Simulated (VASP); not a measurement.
# NaI (Fm-3m) in VASP: single point with r2SCAN

Aim: the single point of NaI with r2SCAN.

Everything below comes from runs of VASP 6.6.1. Logs are shortened: lines on timing, memory, paths and dates and some standing lists are left out, and cuts for length are marked.

### 1 The cell of the first run

The structure is cubic, space group Fm-3m (No. 225). The conventional cell has a = 6.473 Å, b = 6.473 Å, c = 6.473 Å, α = 90.00°, β = 90.00°, γ = 90.00°. Na (site symmetry m-3m) has 6 I at 3.24 Å within 4.3 Å. Within 4.3 Å of I (site symmetry m-3m) lie 6 Na at 3.24 Å.

### 2 Single point, r2SCAN

POSCAR

```
NaI
1.0
    0.0000000000      3.2364000000      3.2364000000
    3.2364000000      0.0000000000      3.2364000000
    3.2364000000      3.2364000000      0.0000000000
Na I
1 1
Direct
    0.0000000000      0.0000000000      0.0000000000
    0.5000000000      0.5000000000      0.5000000000
```

INCAR.step1

```
SYSTEM = NaI
  ALGO = Normal
  EDIFF = 1E-5
  ENCUT = 550
  GGA = PE
  GGA_COMPAT = .False.
  ISMEAR = 0
  LASPH = .True.
  LCHARG = .False.
  LREAL = .False.
  LWAVE = .True.
  NBANDS = 14
  NELM = 120
  PREC = Accurate
  SIGMA = 0.1
```

INCAR.step2

```
SYSTEM = NaI
  ALGO = Normal
  EDIFF = 1E-6
  ENCUT = 550
  GGA_COMPAT = .False.
  ISIF = 2
  ISMEAR = 0
  ISTART = 1
  LASPH = .True.
  LCHARG = .False.
  LMIXTAU = .True.
  LREAL = .False.
  LWAVE = .False.
  METAGGA = R2SCAN
  NBANDS = 14
  NELM = 120
  PREC = Accurate
  SIGMA = 0.1
```

KPOINTS

```
k-points
0
Gamma
  6 6 6
  0 0 0
```

Potentials or basis: VASP PAW PBE potentials, release 64 (Na_pv, I).

Started as:

```console
$ cat potpaw_PBE.64/Na_pv/POTCAR potpaw_PBE.64/I/POTCAR > POTCAR
$ cp INCAR.step1 INCAR
$ mpirun -np 1 vasp_std > vasp.out
$ cp INCAR.step2 INCAR
$ mpirun -np 1 vasp_std > vasp.out
```

OUTCAR:

```text
SYSTEM = NaI
   EDIFF = 1E-6
   ENCUT = 550
   ISIF = 2
   ISMEAR = 0
   ISTART = 1
   LASPH = .True.
   LREAL = .False.
   METAGGA = R2SCAN
   NELM = 120
   PREC = Accurate

 ion  position               nearest neighbor table
   1  0.000  0.000  0.000-
   2  0.500  0.500  0.500-

  LATTYP: Found a face centered cubic cell.
 ALAT       =     6.4728000000

  Lattice vectors:

 A1 = (   0.0000000000,   3.2364000000,   3.2364000000)
 A2 = (   3.2364000000,   0.0000000000,   3.2364000000)
 A3 = (   3.2364000000,   3.2364000000,   0.0000000000)

Analysis of symmetry for initial positions (statically):
=====================================================================
 Subroutine PRICEL returns:
 Original cell was already a primitive cell.

 Routine SETGRP: Setting up the symmetry group for a
 face centered cubic supercell.

 Subroutine GETGRP returns: Found 48 space group operations
 (whereof 48 operations were pure point group operations)
 out of a pool of 48 trial point group operations.

The static configuration has the point symmetry O_h .

Analysis of symmetry for dynamics (positions and initial velocities):
=====================================================================
 Subroutine PRICEL returns:
 Original cell was already a primitive cell.

 Routine SETGRP: Setting up the symmetry group for a
 face centered cubic supercell.

 Subroutine GETGRP returns: Found 48 space group operations
 (whereof 48 operations were pure point group operations)
 out of a pool of 48 trial point group operations.

The dynamic configuration has the point symmetry O_h .

 Subroutine INISYM returns: Found 48 space group operations
 (whereof 48 operations are pure point group operations),
 and found     1 'primitive' translations

----------------------------------------------------------------------------------------

                                     Primitive cell

  volume of cell :      67.7980

  direct lattice vectors                    reciprocal lattice vectors
     0.000000000  3.236400000  3.236400000    -0.154492646  0.154492646  0.154492646
     3.236400000  0.000000000  3.236400000     0.154492646 -0.154492646  0.154492646
     3.236400000  3.236400000  0.000000000     0.154492646  0.154492646 -0.154492646

  length of vectors
     4.576960773  4.576960773  4.576960773     0.267589113  0.267589113  0.267589113

  position of ions in fractional coordinates (direct lattice)
     0.000000000  0.000000000  0.000000000
     0.500000000  0.500000000  0.500000000

  ion indices of the primitive-cell ions
   primitive index   ion index
                 1           1
                 2           2

----------------------------------------------------------------------------------------

 KPOINTS: k-points

Automatic generation of k-mesh.
 Grid dimensions read from file:
 generate k-points for:    6    6    6

 Generating k-lattice:

  Cartesian coordinates                     Fractional coordinates (reciprocal lattice)
    -0.025748774  0.025748774  0.025748774     0.166666667  0.000000000  0.000000000
     0.025748774 -0.025748774  0.025748774     0.000000000  0.166666667  0.000000000
     0.025748774  0.025748774 -0.025748774     0.000000000  0.000000000  0.166666667

  Length of vectors
     0.044598185  0.044598185  0.044598185

  Shift w.r.t. Gamma in fractional coordinates (k-lattice)
     0.000000000  0.000000000  0.000000000

 Subroutine IBZKPT returns following result:
 ===========================================

 Found     16 irreducible k-points:

 Following reciprocal coordinates:
            Coordinates               Weight
  0.000000  0.000000  0.000000      1.000000
  0.166667  0.000000  0.000000      8.000000
  0.333333  0.000000  0.000000      8.000000
  0.500000  0.000000  0.000000      4.000000
  0.166667  0.166667  0.000000      6.000000
  0.333333  0.166667  0.000000     24.000000
[... 8 lines left out ...]
 -0.333333  0.333333  0.166667     24.000000
 -0.333333  0.500000  0.166667     12.000000
   k-points           NKPTS =     16   k-points in BZ     NKDIM =     16   number of bands    NBANDS=     14
   number of dos      NEDOS =    301   number of ions     NIONS =      2
   total plane-waves  NPLWV =  46656
   dimension x,y,z NGX =    36 NGY =   36 NGZ =   36
   dimension x,y,z NGXF=    72 NGYF=   72 NGZF=   72
   ions per type =               1   1
   NGX,Y,Z   is equivalent  to a cutoff of  13.08, 13.08, 13.08 a.u.
   NGXF,Y,Z  is equivalent  to a cutoff of  26.15, 26.15, 26.15 a.u.
 SYSTEM =  NaI
   PREC   = accura    normal or accurate (medium, high low for compatibility)
   ISTART =      1    job   : 0-new  1-cont  2-samecut
   ICHARG =      0    charge: 1-file 2-atom 10-const
   ISPIN  =      1    spin polarized calculation?
   LNONCOLLINEAR =      F non collinear calculations
   LSORBIT =      F    spin-orbit coupling
   LASPH  =      T    aspherical Exc in radial PAW
   ENCUT  =  550.0 eV  40.42 Ry    6.36 a.u.   8.75  8.75  8.75*2*pi/ulx,y,z
   NELM   =    120;   NELMIN=  2; NELMDL=  0     # of ELM steps
   EDIFF  = 0.1E-05   stopping-criterion for ELM
   LREAL  =      F    real-space projection
   EDIFFG = 0.1E-04   stopping-criterion for IOM
   NSW    =      0    number of steps for IOM
   IBRION =     -1    ionic relax: 0-MD 1-quasi-New 2-CG
   NFREE  =      0    steps in history (QN), initial steepest desc. (CG)
   ISIF   =      2    stress and relaxation
   ISYM   =      2    0-nonsym 1-usesym 2-fastsym
   POTIM  = 0.5000    time-step for ionic-motion
   TEBEG  =    0.0;   TEEND  =   0.0 temperature during run
   PSTRESS=    0.0 pullay stress
   NELECT =      14.0000    total number of electrons
   NUPDOWN=      -1.0000    fix difference up-down
   EMIN   =  10.00;   EMAX   =-10.00  energy-range for DOS
   EFERMI =   0.00;   METHOD = LEGACY
   ISMEAR =     0;   SIGMA  =   0.10  broadening in eV -4-tet -1-fermi 0-gaus
   EFERMI_NEDOS =   21; number of points for ismear=-14 and -15
   IALGO  =     38    algorithm
   IMIX   =      4    mixing-type and parameters
     AMIX     =   0.40;   BMIX     =  1.00
     AMIX_MAG =   1.60;   BMIX_MAG =  1.00
  volume/ion in A,a.u.               =      33.90       228.76
  Fermi-wavevector in a.u.,A,eV,Ry     =   0.967636  1.828567 12.739397  0.936319
  Thomas-Fermi vector in A             =   2.097538
   LORBIT       =      0    0 simple, 1 ext, 2 COOP (PROOUT), +10 PAW based schemes
   METAGGA = R2SCAN    functional components
   LHFCALC =     F    Hartree Fock is set to
   AEXX    =    0.0000 exact exchange contribution
   IVDW    =     0    specifies the selected vdW correction
   LEPSILON=     F    determine dielectric tensor
   LRPA    =     F    only Hartree local field effects (RPA)
 non-spin polarized calculation
 Gauss-broadening in eV      SIGMA  =   0.10
  energy-cutoff  :      550.00
  volume of cell :       67.80
 maximum number of plane-waves:      2012
   NGX = 17   NGY = 17   NGZ = 17

 number of electron      13.9999993 magnetization

 Free energy of the ion-electron system (eV)
  ---------------------------------------------------
  ext. energy  EPLUGINS =         0.00000000
  ---------------------------------------------------
  free energy    TOTEN  =       -31.08634524 eV

  energy without entropy =      -31.08634524  energy(sigma->0) =      -31.08634524

 E-fermi :   0.9611     XC(G=0):  -8.0685

 val. band max:        0.4800710637   @ k =   0.0000   0.0000   0.0000
 cond. band min:       4.9188389038   @ k =   0.0000   0.0000   0.0000
 fundamental gap:      4.4387678401
 Fermi energy:         0.9611070614

 k-point     1 :       0.0000    0.0000    0.0000
  band No.  band energies     occupation
      1     -22.7711      2.00000
      2     -22.7711      2.00000
      3     -22.7711      2.00000
      4     -10.8654      2.00000
      5       0.4801      2.00000
      6       0.4801      2.00000
      7       0.4801      2.00000
      8       4.9188      0.00000
      9       8.9547      0.00000
     10       8.9547      0.00000
     11       8.9547      0.00000
     12      10.8067      0.00000
     13      10.8067      0.00000
     14      11.5953      0.00000

 k-point     2 :       0.1667    0.0000    0.0000
  band No.  band energies     occupation
      1     -22.7723      2.00000
      2     -22.7711      2.00000
      3     -22.7711      2.00000
      4     -10.7869      2.00000
      5      -0.2289      2.00000
      6       0.4009      2.00000
      7       0.4009      2.00000
      8       5.6993      0.00000
      9       8.4970      0.00000
     10       9.1728      0.00000
     11       9.1728      0.00000
     12      10.3566      0.00000
     13      10.3566      0.00000
     14      12.1948      0.00000

 k-point     3 :       0.3333    0.0000    0.0000
  band No.  band energies     occupation
      1     -22.7749      2.00000
      2     -22.7713      2.00000
      3     -22.7713      2.00000
      4     -10.6206      2.00000
      5      -1.2724      2.00000
      6       0.2526      2.00000
      7       0.2526      2.00000
      8       6.2320      0.00000
      9       8.8016      0.00000
     10       8.8016      0.00000
     11       9.2792      0.00000
     12      11.4252      0.00000
     13      11.4252      0.00000
     14      11.4911      0.00000
[... 188 lines left out ...]
 k-point    15 :      -0.3333    0.3333    0.1667
  band No.  band energies     occupation
      1     -22.7746      2.00000
      2     -22.7731      2.00000
      3     -22.7721      2.00000
      4     -10.4633      2.00000
      5      -1.2468      2.00000
      6      -0.7082      2.00000
      7      -0.1746      2.00000
      8       7.2255      0.00000
      9       7.7379      0.00000
     10       8.9842      0.00000
     11       9.6808      0.00000
     12      11.6703      0.00000
     13      13.1805      0.00000
     14      14.1378      0.00000

 k-point    16 :      -0.3333    0.5000    0.1667
  band No.  band energies     occupation
      1     -22.7742      2.00000
      2     -22.7732      2.00000
      3     -22.7728      2.00000
      4     -10.4418      2.00000
      5      -1.2156      2.00000
      6      -0.6418      2.00000
      7      -0.4066      2.00000
      8       6.5730      0.00000
      9       7.4914      0.00000
     10       9.7095      0.00000
     11       9.8664      0.00000
     12      13.0690      0.00000
     13      13.8397      0.00000
     14      13.8805      0.00000

------------------------ aborting loop because EDIFF is reached ----------------------------------------

  FORCE on cell =-STRESS in cart. coord.  units (eV):
  Direction    XX          YY          ZZ          XY          YZ          ZX
  --------------------------------------------------------------------------------------
  -------------------------------------------------------------------------------------
  Total       -0.0750295     -0.0750295     -0.0750295      0.0000000      0.0000000     -0.0000000
  in kB       -1.7730710     -1.7730710     -1.7730710      0.0000000      0.0000000     -0.0000000
  external PRESSURE =      -1.7730710 kB  Pullay stress =       0.0000000 kB

 VOLUME and BASIS-vectors are now :
 -----------------------------------------------------------------------------
  energy-cutoff  :      550.00
  volume of cell :       67.80
      direct lattice vectors                 reciprocal lattice vectors
     0.000000000  3.236400000  3.236400000    -0.154492646  0.154492646  0.154492646
     3.236400000  0.000000000  3.236400000     0.154492646 -0.154492646  0.154492646
     3.236400000  3.236400000  0.000000000     0.154492646  0.154492646 -0.154492646

 POSITION                                       TOTAL-FORCE (eV/Angst)
 -----------------------------------------------------------------------------------
      0.00000      0.00000      0.00000        -0.000000      0.000000     -0.000000
      3.23640      3.23640      3.23640         0.000000     -0.000000      0.000000
 -----------------------------------------------------------------------------------
    total drift:                                0.000000      0.000000      0.000000

  FREE ENERGIE OF THE ION-ELECTRON SYSTEM (eV)
  ---------------------------------------------------
  free  energy   TOTEN  =       -31.0863452402 eV

  energy  without entropy=      -31.0863452402  energy(sigma->0) =      -31.08634524
```

Run time: 47 s. Hardware: 1 thread of Intel Xeon 8481C, shared host; peak memory 0.21 GiB.

What came out:

- Free energy: -31.0863 eV
- Pressure: -0.2 GPa
- Band gap on the k mesh: 4.44 eV

Levels at points of the mesh, in eV from the valence-band top:
```csv
k point,band 4,band 5,band 6,band 7,band 8,band 9,band 10,band 11
"(0.00, 0.00, 0.00)",-11.35,0.00,0.00,0.00,4.44,8.47,8.47,8.47
"(0.50, 0.00, 0.00)",-11.01,-2.18,-0.30,-0.30,5.69,8.07,8.07,9.78
"(0.50, 0.50, 0.00)",-10.93,-1.93,-0.76,-0.76,5.23,6.02,10.73,12.17
```

Caveat: the PAW data sets were made with another functional, which shifts forces and pressure a little; spin-orbit coupling is left out, which moves the levels of the heavy elements.
